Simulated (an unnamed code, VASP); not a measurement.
## Sr2TlO2: VASP beside the unnamed code

```
CELL_PARAMETERS angstrom
-2.23568 2.23568 5.42349
2.23568 -2.23568 5.42349
2.23568 2.23568 -5.42349
ATOMIC_POSITIONS crystal
Sr 0.25000 0.75000 0.50000
Sr 0.75000 0.25000 0.50000
Tl 0.00000 0.00000 0.00000
O 0.37110 0.37110 0.00000
O 0.62890 0.62890 0.00000
```

Alike in both runs: task relaxation of cell and atoms; functional PBE; k mesh 6 × 6 × 6; occupations gaussian, width 0.1 eV; no spin polarisation.

```csv
,VASP,unnamed code
version,VASP 6.6.1,unnamed code
potentials or method,"VASP PAW PBE potentials, release 64 (Sr_sv, Tl_d, O), cutoff 600 eV","scalar-relativistic, plane waves, PAW"
valence electrons in the cell,45,45
```

|  | VASP | unnamed code | unnamed code less VASP |
| --- | --- | --- | --- |
| gap on the k mesh at the Fermi level, each at its own relaxed structure (eV) | none | none | - |
| relaxed volume (Å³/atom) | 29.65 | 29.47 | -0.176 |
| relaxed cell length with the largest relative difference (Å) | 7.085 | 7.077 | -0.0074 |

A gap of «none» marks a metal or a gap that the smearing closes.

Spin-orbit coupling is off throughout. Noted on VASP's run: the volume moved by over 15 %.

Cost of the runs:

- unnamed code: 108 s of wall time on 1 thread of an Arm Neoverse V1, started by `dft run input.yaml --threads 1 --pin off --max-ram 2560MiB --backend cpu --events-out ev --progress --plain --runs-dir out`.

Each time is that of a single run on a shared host, so it is rough. The unnamed code's time covers its whole relaxation, of 16 steps. The unnamed code was a development build. These times show the scale of the cost.
